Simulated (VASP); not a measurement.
# PtS2 (P-3m1) in VASP: a series of runs

PtS2 is run at these levels: PBE-based screened hybrid, PBE+D3(BJ); tasks: single point.

All numbers are computed with VASP 6.6.1; they aren't measurements. Logs are shortened: lines on timing, memory, paths and dates and some standing lists are left out, and cuts for length are marked.

### Step 1. The cell of the first run

It takes space group P-3m1 (No. 164, trigonal). Conventional cell: a = 3.543 Å, b = 3.543 Å, c = 5.039 Å, α = 90.00°, β = 90.00°, γ = 120.00°. Pt (site symmetry -3m) has 6 S at 2.34 Å within 3.1 Å. S (site symmetry 3m) has 3 Pt at 2.34 Å and 3 S at 3.07 Å within 3.1 Å.

### Step 2. Single point, PBE-based screened hybrid

POSCAR reads:

```
PtS2
1.0
    3.5432000000      0.0000000000      0.0000000000
   -1.7716000000      3.0685012107      0.0000000000
    0.0000000000      0.0000000000      5.0388000000
Pt S
1 2
Direct
    0.0000000000      0.0000000000      0.0000000000
    0.6666666667      0.3333333333      0.7730000000
    0.3333333333      0.6666666667      0.2270000000
```

INCAR.step1 reads:

```
PREC = Accurate ; ENCUT = 520
EDIFF = 1E-5 ; ISMEAR = -1
SIGMA = 0.05 ; LREAL = False
LASPH = True ; NELM = 80
ALGO = Normal ; ISIF = 2
LWAVE = True ; LCHARG = False
GGA = PE ; NBANDS = 18
```

INCAR.step2 reads:

```
PREC = Accurate ; ENCUT = 520
EDIFF = 1E-6 ; ISMEAR = -1
SIGMA = 0.05 ; LREAL = False
LASPH = True ; NELM = 80
ALGO = Normal ; ISIF = 2
LWAVE = False ; LCHARG = False
GGA = PE ; LHFCALC = True
AEXX = 0.25 ; HFSCREEN = 0.6
PRECFOCK = Normal ; ISTART = 1
NBANDS = 18
```

KPOINTS reads:

```
regular mesh
0
Gamma
  5 5 3
```

Potentials or basis: VASP PAW PBE potentials, release 64 (Pt, S).

Command:

```sh
$ cat potpaw_PBE.64/Pt/POTCAR potpaw_PBE.64/S/POTCAR > POTCAR
$ cp INCAR.step1 INCAR
$ mpirun -np 1 vasp_std > vasp.out
$ cp INCAR.step2 INCAR
$ mpirun -np 1 vasp_std > vasp.out
```

OUTCAR:

```text
PREC = Accurate
   ENCUT = 520
   EDIFF = 1E-6
   ISMEAR = -1
   LREAL = False
   LASPH = True
   NELM = 80
   ISIF = 2
   GGA = PE
   LHFCALC = True
   AEXX = 0.25
   HFSCREEN = 0.6
   PRECFOCK = Normal
   ISTART = 1

 ion  position               nearest neighbor table
   1  0.000  0.000  0.000-   2 2.34   3 2.34   2 2.34   3 2.34   2 2.34   3 2.34
   2  0.667  0.333  0.773-   1 2.34   1 2.34   1 2.34
   3  0.333  0.667  0.227-   1 2.34   1 2.34   1 2.34

  LATTYP: Found a hexagonal cell.
 ALAT       =     3.5432000000
 C/A-ratio  =     1.4221043125

  Lattice vectors:

 A1 = (   3.5432000000,   0.0000000000,   0.0000000000)
 A2 = (  -1.7716000000,   3.0685012107,   0.0000000000)
 A3 = (   0.0000000000,   0.0000000000,   5.0388000000)

Analysis of symmetry for initial positions (statically):
=====================================================================
 Subroutine PRICEL returns:
 Original cell was already a primitive cell.

 Routine SETGRP: Setting up the symmetry group for a
 hexagonal supercell.

 Subroutine GETGRP returns: Found 12 space group operations
 (whereof 12 operations were pure point group operations)
 out of a pool of 24 trial point group operations.

The static configuration has the point symmetry D_3d.

Analysis of symmetry for dynamics (positions and initial velocities):
=====================================================================
 Subroutine PRICEL returns:
 Original cell was already a primitive cell.

 Routine SETGRP: Setting up the symmetry group for a
 hexagonal supercell.

 Subroutine GETGRP returns: Found 12 space group operations
 (whereof 12 operations were pure point group operations)
 out of a pool of 24 trial point group operations.

The dynamic configuration has the point symmetry D_3d.

 Subroutine INISYM returns: Found 12 space group operations
 (whereof 12 operations are pure point group operations),
 and found     1 'primitive' translations

----------------------------------------------------------------------------------------

                                     Primitive cell

  volume of cell :      54.7834

  direct lattice vectors                    reciprocal lattice vectors
     3.543200000  0.000000000  0.000000000     0.282230752  0.162946001  0.000000000
    -1.771600000  3.068501211  0.000000000     0.000000000  0.325892001  0.000000000
     0.000000000  0.000000000  5.038800000     0.000000000  0.000000000  0.198459951

  length of vectors
     3.543200000  3.543200000  5.038800000     0.325892001  0.325892001  0.198459951

  position of ions in fractional coordinates (direct lattice)
     0.000000000  0.000000000  0.000000000
     0.666666667  0.333333333  0.773000000
     0.333333333  0.666666667  0.227000000

  ion indices of the primitive-cell ions
   primitive index   ion index
                 1           1
                 2           2
                 3           3

----------------------------------------------------------------------------------------

 KPOINTS: regular mesh

Automatic generation of k-mesh.
 Grid dimensions read from file:
 generate k-points for:    5    5    3

 Generating k-lattice:

  Cartesian coordinates                     Fractional coordinates (reciprocal lattice)
     0.056446150  0.032589200  0.000000000     0.200000000 -0.000000000  0.000000000
     0.000000000  0.065178400  0.000000000     0.000000000  0.200000000  0.000000000
     0.000000000  0.000000000  0.066153317     0.000000000  0.000000000  0.333333333

  Length of vectors
     0.065178400  0.065178400  0.066153317

  Shift w.r.t. Gamma in fractional coordinates (k-lattice)
     0.000000000  0.000000000  0.000000000

 Subroutine IBZKPT returns following result:
 ===========================================

 Found     12 irreducible k-points:

 Following reciprocal coordinates:
            Coordinates               Weight
  0.000000  0.000000  0.000000      1.000000
  0.200000  0.000000  0.000000      6.000000
  0.400000  0.000000  0.000000      6.000000
  0.200000  0.200000  0.000000      6.000000
  0.400000  0.200000  0.000000      6.000000
  0.000000  0.000000  0.333333      2.000000
  0.200000  0.000000  0.333333      6.000000
  0.000000  0.200000  0.333333      6.000000
  0.400000  0.000000  0.333333      6.000000
  0.000000  0.400000  0.333333      6.000000
  0.200000  0.200000  0.333333     12.000000
  0.400000  0.200000  0.333333     12.000000
   k-points           NKPTS =     12   k-points in BZ     NKDIM =     75   number of bands    NBANDS=     18
   number of dos      NEDOS =    301   number of ions     NIONS =      3
   total plane-waves  NPLWV =  31360
   dimension x,y,z NGX =    28 NGY =   28 NGZ =   40
   dimension x,y,z NGXF=    56 NGYF=   56 NGZF=   80
   ions per type =               1   2
   NGX,Y,Z   is equivalent  to a cutoff of  13.14, 13.14, 13.20 a.u.
   NGXF,Y,Z  is equivalent  to a cutoff of  26.28, 26.28, 26.39 a.u.
 SYSTEM =  unknown system
   PREC   = accura    normal or accurate (medium, high low for compatibility)
   ISTART =      1    job   : 0-new  1-cont  2-samecut
   ICHARG =      0    charge: 1-file 2-atom 10-const
   ISPIN  =      1    spin polarized calculation?
   LNONCOLLINEAR =      F non collinear calculations
   LSORBIT =      F    spin-orbit coupling
   LASPH  =      T    aspherical Exc in radial PAW
   ENCUT  =  520.0 eV  38.22 Ry    6.18 a.u.   6.59  6.59  9.37*2*pi/ulx,y,z
   NELM   =     80;   NELMIN=  2; NELMDL=  0     # of ELM steps
   EDIFF  = 0.1E-05   stopping-criterion for ELM
   LREAL  =      F    real-space projection
   EDIFFG = 0.1E-04   stopping-criterion for IOM
   NSW    =      0    number of steps for IOM
   IBRION =     -1    ionic relax: 0-MD 1-quasi-New 2-CG
   NFREE  =      0    steps in history (QN), initial steepest desc. (CG)
   ISIF   =      2    stress and relaxation
   ISYM   =      3    0-nonsym 1-usesym 2-fastsym
   POTIM  = 0.5000    time-step for ionic-motion
   TEBEG  =    0.0;   TEEND  =   0.0 temperature during run
   PSTRESS=    0.0 pullay stress
   NELECT =      22.0000    total number of electrons
   NUPDOWN=      -1.0000    fix difference up-down
   EMIN   =  10.00;   EMAX   =-10.00  energy-range for DOS
   EFERMI =   0.00;   METHOD = LEGACY
   ISMEAR =    -1;   SIGMA  =   0.05  broadening in eV -4-tet -1-fermi 0-gaus
   EFERMI_NEDOS =   21; number of points for ismear=-14 and -15
   IALGO  =     38    algorithm
   IMIX   =      1    mixing-type and parameters
     AMIX     =   0.40;   BMIX     =  1.00
     AMIX_MAG =   1.60;   BMIX_MAG =  1.00
  volume/ion in A,a.u.               =      18.26       123.23
  Fermi-wavevector in a.u.,A,eV,Ry     =   1.207812  2.282434 19.848315  1.458810
  Thomas-Fermi vector in A             =   2.343439
   LORBIT       =      0    0 simple, 1 ext, 2 COOP (PROOUT), +10 PAW based schemes
   GGA     = PE    functional components
   LHFCALC =     T    Hartree Fock is set to
   PRECFOCK=normal    Normal, Fast or Accurate (Low or Medium for compatibility)
   ENCUT4O =  -1.0   cutoff for four orbital integrals eV
   NKREDX  =     1    reduce k-point grid by
   NKREDY  =     1    reduce k-point grid by
   NKREDZ  =     1    reduce k-point grid by
   AEXX    =    0.2500 exact exchange contribution
   HFSCREEN=    0.6000 screening length (either q_TF or 0.3 A-1)
   HFSCREENC=   0.6000 screening length for correlation (either q_TF or 0.3 A-1)
   ENCUTFOCK=  -1.0 apply spherical cutoff to Coloumb kernel
   IVDW    =     0    specifies the selected vdW correction
   LEPSILON=     F    determine dielectric tensor
   LRPA    =     F    only Hartree local field effects (RPA)
 non-spin polarized calculation
  energy-cutoff  :      520.00
  volume of cell :       54.78
 maximum number of plane-waves:      1507
 NGX is ok and might be reduce to    28
  NGX = 20; NGY = 20; NGZ = 30

 number of electron      22.0000001 magnetization

 Free energy of the ion-electron system (eV)
  ---------------------------------------------------
  ext. energy  EPLUGINS =         0.00000000
  ---------------------------------------------------
  free energy    TOTEN  =       -16.67901033 eV

  energy without entropy =      -16.67901029  energy(sigma->0) =      -16.67901031

 E-fermi :   7.1401     XC(G=0):  -9.2627

 val. band max:        6.4412128332   @ k =   0.0000   0.0000   0.0000
 cond. band min:       7.9415580137   @ k =   0.2000   0.2000   0.0000
 fundamental gap:      1.5003451805
 Fermi energy:         7.1400748495

 k-point     1 :       0.0000    0.0000    0.0000
  band No.  band energies     occupation
      1     -10.0184      2.00000
      2      -6.6102      2.00000
      3      -0.9065      2.00000
      4      -0.9065      2.00000
      5      -0.8688      2.00000
      6       2.0629      2.00000
[... 10 lines left out ...]
     17      14.8902      0.00000
     18      19.1581      0.00000

 k-point     2 :       0.2000    0.0000    0.0000
  band No.  band energies     occupation
      1      -9.4719      2.00000
      2      -6.9346      2.00000
      3      -0.5740      2.00000
      4      -0.5344      2.00000
      5      -0.2756      2.00000
      6       1.3723      2.00000
[... 10 lines left out ...]
     17      16.2647      0.00000
     18      16.6758      0.00000

 k-point     3 :       0.4000    0.0000    0.0000
  band No.  band energies     occupation
      1      -8.2694      2.00000
      2      -7.4587      2.00000
      3      -1.1189      2.00000
      4      -0.0219      2.00000
      5       0.7507      2.00000
      6       1.3029      2.00000
[... 10 lines left out ...]
     17      15.4444      0.00000
     18      17.4389      0.00000

 k-point     4 :       0.2000    0.2000    0.0000
  band No.  band energies     occupation
      1      -8.5745      2.00000
      2      -7.3202      2.00000
      3      -0.3054      2.00000
      4      -0.1577      2.00000
      5       0.2201      2.00000
      6       0.9112      2.00000
[... 123 lines left out ...]
      4      -0.1028      2.00000
      5       0.3196      2.00000
      6       1.6358      2.00000
[... 10 lines left out ...]
     17      16.7941      0.00000
     18      17.6661      0.00000

 k-point    11 :       0.2000    0.2000    0.3333
  band No.  band energies     occupation
      1      -8.4024      2.00000
      2      -7.5104      2.00000
      3      -0.6089      2.00000
      4      -0.4481      2.00000
      5       0.4475      2.00000
      6       1.1941      2.00000
[... 10 lines left out ...]
     17      15.9442      0.00000
     18      17.1140      0.00000

 k-point    12 :       0.4000    0.2000    0.3333
  band No.  band energies     occupation
      1      -7.7874      2.00000
      2      -7.5531      2.00000
      3      -1.1657      2.00000
      4      -0.2562      2.00000
      5       0.6268      2.00000
      6       1.4690      2.00000
[... 10 lines left out ...]
     17      16.1921      0.00000
     18      17.0268      0.00000

------------------------ aborting loop because EDIFF is reached ----------------------------------------

  FORCE on cell =-STRESS in cart. coord.  units (eV):
  Direction    XX          YY          ZZ          XY          YZ          ZX
  --------------------------------------------------------------------------------------
  -------------------------------------------------------------------------------------
  Total        2.8179318      2.8179318      2.8408625      0.0000000      0.0000000     -0.0000000
  in kB       82.4122885     82.4122885     83.0829123      0.0000000      0.0000000     -0.0000000
  external PRESSURE =      82.6358297 kB  Pullay stress =       0.0000000 kB

 VOLUME and BASIS-vectors are now :
 -----------------------------------------------------------------------------
  energy-cutoff  :      520.00
  volume of cell :       54.78
      direct lattice vectors                 reciprocal lattice vectors
     3.543200000  0.000000000  0.000000000     0.282230752  0.162946001  0.000000000
    -1.771600000  3.068501211  0.000000000     0.000000000  0.325892001  0.000000000
     0.000000000  0.000000000  5.038800000     0.000000000  0.000000000  0.198459951

 POSITION                                       TOTAL-FORCE (eV/Angst)
 -----------------------------------------------------------------------------------
      0.00000      0.00000      0.00000        -0.000000      0.000000      0.000000
      1.77160      1.02283      3.89499         0.000000     -0.000000     -1.014134
     -0.00000      2.04567      1.14381        -0.000000      0.000000      1.014134
 -----------------------------------------------------------------------------------
    total drift:                                0.000000      0.000000      0.000000

  FREE ENERGIE OF THE ION-ELECTRON SYSTEM (eV)
  ---------------------------------------------------
  free  energy   TOTEN  =       -16.6790103308 eV

  energy  without entropy=      -16.6790102855  energy(sigma->0) =      -16.67901031
```

Run time: 9.1 min. Hardware: 1 thread of Intel Xeon Platinum 8488C (Sapphire Rapids), shared host; peak memory 0.29 GiB.

What came out:

```
Free energy            : -16.6790 eV
Pressure               : 8.3 GPa
Largest force          : 1.014 eV/Å
Band gap on the k mesh : 1.50 eV, indirect (least direct gap 1.73 eV)
```

Forces on the atoms (eV/Å):
```
Pt   0.000  0.000  0.000
S    0.000  0.000 -1.014
S    0.000  0.000  1.014
```

Caveat: the PAW data sets were made with another functional, which shifts forces and pressure a little; spin-orbit coupling is left out, which moves the levels of the heavy elements. A k mesh can miss the band edges.

### Step 3. Single point, PBE+D3(BJ)

This run uses another cell than the first one, of 17.27 Å³/atom, 0.946 times its volume.

INCAR reads:

```
SYSTEM = PtS2
PREC = Accurate
ENCUT = 520
EDIFF = 1E-6
ISMEAR = -1
SIGMA = 0.05
LREAL = .False.
LASPH = .True.
NELM = 100
ALGO = Normal
ISIF = 2
LWAVE = .False.
LCHARG = .False.
GGA = PE
IVDW = 12
NBANDS = 18
```

KPOINTS reads:

```
regular mesh
0
Gamma
  9 9 5
  0 0 0
```

POSCAR reads:

```
PtS2
1.0
    3.5835213250      0.0000000000      0.0000000000
   -1.7917606625      3.1034205024      0.0000000000
    0.0000000000      0.0000000000      4.6581237737
Pt S
1 2
Direct
    0.0000000000      0.0000000000      0.0000000000
    0.6666666667      0.3333333333      0.7409492256
    0.3333333333      0.6666666667      0.2590507744
```

Potentials or basis: VASP PAW PBE potentials, release 64 (Pt, S).

Command:

```sh
$ cat potpaw_PBE.64/Pt/POTCAR potpaw_PBE.64/S/POTCAR > POTCAR
$ mpirun -np 1 vasp_std > vasp.out
```

Wall time 56 s (1 thread of AMD EPYC 7R43 (Zen 3), shared host); peak memory 0.17 GiB.

It converged, with:

```
Free energy                : -16.6705 eV
Pressure                   : -0.5 GPa
Largest force              : 0.044 eV/Å
Dispersion energy per atom : -0.452 eV
```

Forces in eV/Å, atoms in the order of the input:
```
Pt   0.000  0.000  0.000
S    0.000  0.000  0.044
S    0.000  0.000 -0.044
```

Stress tensor (GPa, compression positive):
```
-0.57  0.00  0.00
 0.00 -0.57  0.00
 0.00  0.00 -0.33
```

Levels at points of the mesh, in eV from the Fermi level:
```csv
k point,band 8,band 9,band 10,band 11,band 12,band 13,band 14,band 15
"(0.00, 0.00, 0.00)",-2.48,-1.59,-1.59,0.05,1.15,1.15,3.62,5.01
```

Caveat: spin-orbit coupling is left out, which moves the levels of the heavy elements; pairwise dispersion overbinds metals, which lowers pressure and volume.
